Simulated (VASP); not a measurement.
# Cu2O3 (P4/mmm) in VASP: relaxation of cell and atoms with PBEsol

Aim: the relaxation of cell and atoms of Cu2O3 with PBEsol.

All numbers are computed with VASP 6.6.1; they aren't measurements. Logs are shortened: lines on timing, memory, paths and dates and some standing lists are left out, and cuts for length are marked.

## (1) The cell of the first run

Symmetry: P4/mmm, No. 123, tetragonal system. The conventional cell has a = 4.227 Å, b = 4.227 Å, c = 3.854 Å, α = 90.00°, β = 90.00°, γ = 90.00°. Cu (site symmetry mmm) has 4 O at 1.93 to 2.11 Å within 2.6 Å. O (site symmetry mmm) has 2 Cu at 1.93 Å within 2.6 Å. O (site symmetry 4/mmm) has 4 Cu at 2.11 Å and 8 O at 2.86 Å within 2.9 Å.

## (2) Relaxation of cell and atoms, PBEsol, collinear spin

INCAR

```
SYSTEM = Cu2O3
PREC = Accurate
ENCUT = 600
EDIFF = 1E-7
ISMEAR = 1
SIGMA = 0.05
LREAL = .False.
LASPH = .True.
NELM = 200
ALGO = Normal
ISIF = 3
LWAVE = .False.
LCHARG = .False.
ISPIN = 2
MAGMOM = 0.6 0.6 0 0 0
LORBIT = 11
LMAXMIX = 4
GGA = PS
IBRION = 2
NSW = 80
EDIFFG = -0.01
GGA_COMPAT = .False.
NELMIN = 4
```

KPOINTS

```
regular mesh
0
Gamma
  5 5 6
  0 0 0
```

POSCAR

```
Cu2O3
1.0
    4.2265490000      0.0000000000      0.0000000000
    0.0000000000      4.2265490000      0.0000000000
    0.0000000000      0.0000000000      3.8543700000
Cu O
2 3
Direct
    0.0000000000      0.5000000000      0.5000000000
    0.5000000000      0.0000000000      0.5000000000
    0.0000000000      0.5000000000      0.0000000000
    0.5000000000      0.0000000000      0.0000000000
    0.0000000000      0.0000000000      0.5000000000
```

Potentials or basis: VASP PAW PBE potentials, release 64 (Cu, O).

On the command line:

```sh
$ cat potpaw_PBE.64/Cu/POTCAR potpaw_PBE.64/O/POTCAR > POTCAR
$ mpirun -np 1 vasp_std > vasp.out
```

OUTCAR:

```text
SYSTEM = Cu2O3
   PREC = Accurate
   ENCUT = 600
   EDIFF = 1E-7
   ISMEAR = 1
   LREAL = .False.
   LASPH = .True.
   NELM = 200
   ISIF = 3
   ISPIN = 2
   LORBIT = 11
   GGA = PS
   IBRION = 2
   NSW = 80
   EDIFFG = -0.01
   NELMIN = 4

 ion  position               nearest neighbor table
   1  0.000  0.500  0.500-   3 1.93   3 1.93   5 2.11   5 2.11
   2  0.500  0.000  0.500-   4 1.93   4 1.93   5 2.11   5 2.11
   3  0.000  0.500  0.000-   1 1.93   1 1.93
   4  0.500  0.000  0.000-   2 1.93   2 1.93
   5  0.000  0.000  0.500-   1 2.11   2 2.11   1 2.11   2 2.11

  LATTYP: Found a simple tetragonal cell.
 ALAT       =     4.2265490000
 C/A-ratio  =     0.9119425801

  Lattice vectors:

 A1 = (   4.2265490000,   0.0000000000,   0.0000000000)
 A2 = (   0.0000000000,   4.2265490000,   0.0000000000)
 A3 = (   0.0000000000,   0.0000000000,   3.8543700000)

Analysis of symmetry for initial positions (statically):
=====================================================================
 Subroutine PRICEL returns:
 Original cell was already a primitive cell.

 Routine SETGRP: Setting up the symmetry group for a
 simple tetragonal supercell.

 Subroutine GETGRP returns: Found 16 space group operations
 (whereof 16 operations were pure point group operations)
 out of a pool of 16 trial point group operations.

The static configuration has the point symmetry D_4h.

Analysis of symmetry for dynamics (positions and initial velocities):
=====================================================================
 Subroutine PRICEL returns:
 Original cell was already a primitive cell.

 Routine SETGRP: Setting up the symmetry group for a
 simple tetragonal supercell.

 Subroutine GETGRP returns: Found 16 space group operations
 (whereof 16 operations were pure point group operations)
 out of a pool of 16 trial point group operations.

The dynamic configuration has the point symmetry D_4h.

Analysis of structural, dynamic, and magnetic symmetry:
=====================================================================
 Subroutine PRICEL returns:
 Original cell was already a primitive cell.

[... 131 lines left out ...]
     AMIX     =   0.40;   BMIX     =  1.00
     AMIX_MAG =   1.60;   BMIX_MAG =  1.00
  volume/ion in A,a.u.               =      13.77        92.93
  Fermi-wavevector in a.u.,A,eV,Ry     =   1.366008  2.581380 25.388152  1.865977
  Thomas-Fermi vector in A             =   2.492186
   LORBIT       =     11    0 simple, 1 ext, 2 COOP (PROOUT), +10 PAW based schemes
   GGA     = PS    functional components
   LHFCALC =     F    Hartree Fock is set to
   AEXX    =    0.0000 exact exchange contribution
   IVDW    =     0    specifies the selected vdW correction
   LEPSILON=     F    determine dielectric tensor
   LRPA    =     F    only Hartree local field effects (RPA)
 conjugate gradient relaxation of ions
 spin polarized calculation
 Methfessel and Paxton  Order N= 1 SIGMA  =   0.05
  energy-cutoff  :      600.00
  volume of cell :       68.85
 maximum number of plane-waves:      2323
 NGX is ok and might be reduce to    36

--------------------------------------- Ionic step        1  -------------------------------------------

 number of electron      40.0000012 magnetization       3.1002754

 Free energy of the ion-electron system (eV)
  ---------------------------------------------------
  ext. energy  EPLUGINS =         0.00000000
  ---------------------------------------------------
  free energy    TOTEN  =       -23.07356384 eV

  energy without entropy =      -23.07418847  energy(sigma->0) =      -23.07377205

------------------------ aborting loop because EDIFF is reached ----------------------------------------

  FORCE on cell =-STRESS in cart. coord.  units (eV):
  Direction    XX          YY          ZZ          XY          YZ          ZX
  --------------------------------------------------------------------------------------
  -------------------------------------------------------------------------------------
  Total       -4.6993848     -4.6993848    -12.3328953      0.0000000      0.0000000      0.0000000
  in kB     -109.3519096   -109.3519096   -286.9791907      0.0000000      0.0000000      0.0000000
  external PRESSURE =    -168.5610033 kB  Pullay stress =       0.0000000 kB
[... 223 lines left out ...]
--------------------------------------- Ionic step        7  -------------------------------------------

 number of electron      39.9999995 magnetization      -1.8017228

 E-fermi :   3.0848     XC(G=0): -11.3925

 val. band max:        3.0744353534   @ k =   0.2000   0.0000   0.0000
 cond. band min:       3.0874146199   @ k =   0.4000   0.4000   0.0000
 fundamental gap:      0.0129792665
 Fermi energy:         3.0847910843

 spin component 1

 k-point     1 :       0.0000    0.0000    0.0000
  band No.  band energies     occupation
      1     -15.7403      1.00000
      2     -13.7816      1.00000
      3     -13.4954      1.00000
      4      -1.8072      1.00000
      5      -1.8072      1.00000
      6      -1.6115      1.00000
[... 1374 lines left out ...]
--------------------------------------- Ionic step        8  -------------------------------------------

 number of electron      40.0000023 magnetization      -1.7990178

 Free energy of the ion-electron system (eV)
  ---------------------------------------------------
  ext. energy  EPLUGINS =         0.00000000
  ---------------------------------------------------
  free energy    TOTEN  =       -24.03158871 eV

  energy without entropy =      -24.03160934  energy(sigma->0) =      -24.03159559

 E-fermi :   2.7973     XC(G=0): -11.2224

 val. band max:        2.7884227057   @ k =   0.2000   0.2000   0.3333
 cond. band min:       2.8104961271   @ k =   0.2000   0.0000   0.5000
 fundamental gap:      0.0220734214
 Fermi energy:         2.7972934280

 spin component 1

 k-point     1 :       0.0000    0.0000    0.0000
  band No.  band energies     occupation
      1     -15.8001      1.00000
      2     -13.9804      1.00000
      3     -13.9140      1.00000
      4      -1.9107      1.00000
      5      -1.9107      1.00000
      6      -1.7483      1.00000
[... 1368 lines left out ...]
  FREE ENERGIE OF THE ION-ELECTRON SYSTEM (eV)
  ---------------------------------------------------
  free  energy   TOTEN  =       -24.0315887140 eV

  energy  without entropy=      -24.0316093387  energy(sigma->0) =      -24.03159559

 reached required accuracy - stopping structural energy minimisation

 total charge

# of ion       s       p       d       tot
------------------------------------------
    1        0.433   0.509   9.070  10.012
    2        0.433   0.509   9.070  10.012
    3        1.576   3.287   0.000   4.863
    4        1.576   3.287   0.000   4.863
    5        1.576   3.314   0.000   4.890
--------------------------------------------------
tot          5.595  10.906  18.139  34.640

 magnetization (x)

# of ion       s       p       d       tot
------------------------------------------
    1        0.006   0.010  -0.158  -0.141
    2        0.006   0.010  -0.158  -0.141
    3       -0.009  -0.575   0.000  -0.584
    4       -0.009  -0.575   0.000  -0.584
    5        0.001  -0.152   0.000  -0.151
--------------------------------------------------
tot         -0.003  -1.282  -0.315  -1.601
```

CONTCAR:

```text
Cu2O3
   1.00000000000000
     3.9513656855759463   -0.0000000000000000    0.0000000000000000
     0.0000000000000000    3.9513656855759463    0.0000000000000000
     0.0000000000000000   -0.0000000000000000    3.5605691191976336
  Cu              O
     2     3
Direct
     0.0000000000000000    0.5000000000000000    0.5000000000000000
     0.5000000000000000    0.0000000000000000    0.5000000000000000
     0.0000000000000000    0.5000000000000000    0.0000000000000000
     0.5000000000000000    0.0000000000000000    0.0000000000000000
     0.0000000000000000    0.0000000000000000    0.5000000000000000

  0.00000000E+00  0.00000000E+00  0.00000000E+00
  0.00000000E+00  0.00000000E+00  0.00000000E+00
  0.00000000E+00  0.00000000E+00  0.00000000E+00
  0.00000000E+00  0.00000000E+00  0.00000000E+00
  0.00000000E+00  0.00000000E+00  0.00000000E+00
```

It took 19 min on 1 thread of Oxide Virtual Turin-like, shared host; peak memory 0.25 GiB.

Results:

```
Free energy                                           : -24.0316 eV
Relaxed volume                                        : 11.12 Å³/atom
Relaxed cell                                          : a = 3.951 Å, b = 3.951 Å, c = 3.561 Å, α = 90.00°, β = 90.00°, γ = 90.00°
Space group after relaxing (to 0.1 Å)                 : P4/mmm (No. 123)
Energy gained by relaxing                             : 191.6 meV/atom
Ionic steps                                           : 8
Pressure after relaxing                               : 0.0 GPa
Net moment                                            : -1.80 μB per cell
Site moments                                          : Cu -0.14; O -0.58, -0.15 (each value once) μB
Valence electrons inside the program's atomic spheres : Cu 10.01; O 4.86, 4.89 (each value once)
```

The path:
```csv
step,energy change (eV),largest force (eV/Å),pressure (GPa),volume (Å³)
1,0.0000,0.0000,-16.86,68.85
2,-0.7716,0.0000,8.16,55.28
3,-0.8990,0.0000,-1.50,58.22
4,-0.8990,0.0000,-2.06,58.42
5,-0.9402,0.0000,-1.41,57.12
6,-0.9560,0.0000,-0.60,56.10
7,-0.9374,0.0000,1.98,54.06
8,-0.9580,0.0000,0.00,55.59
```

Final structure:
```
Cu O
1.0
     3.95137    0.00000    0.00000
     0.00000    3.95137    0.00000
     0.00000    0.00000    3.56057
Cu O
2 3
Direct
  0.00000 0.50000 0.50000
  0.50000 0.00000 0.50000
  0.00000 0.50000 0.00000
  0.50000 0.00000 0.00000
  0.00000 0.00000 0.50000
```

Caveat: the volume moved by over 15 % at a fixed basis, so the end points are rough; the PAW data sets were made with another functional, which shifts forces and pressure a little; semilocal functionals often make such compounds metallic where correlation or magnetic order opens a gap, which also shifts bond lengths. With open d or f shells a metallic result of PBEsol can be an artefact of self-interaction; +U or a hybrid may open a gap.
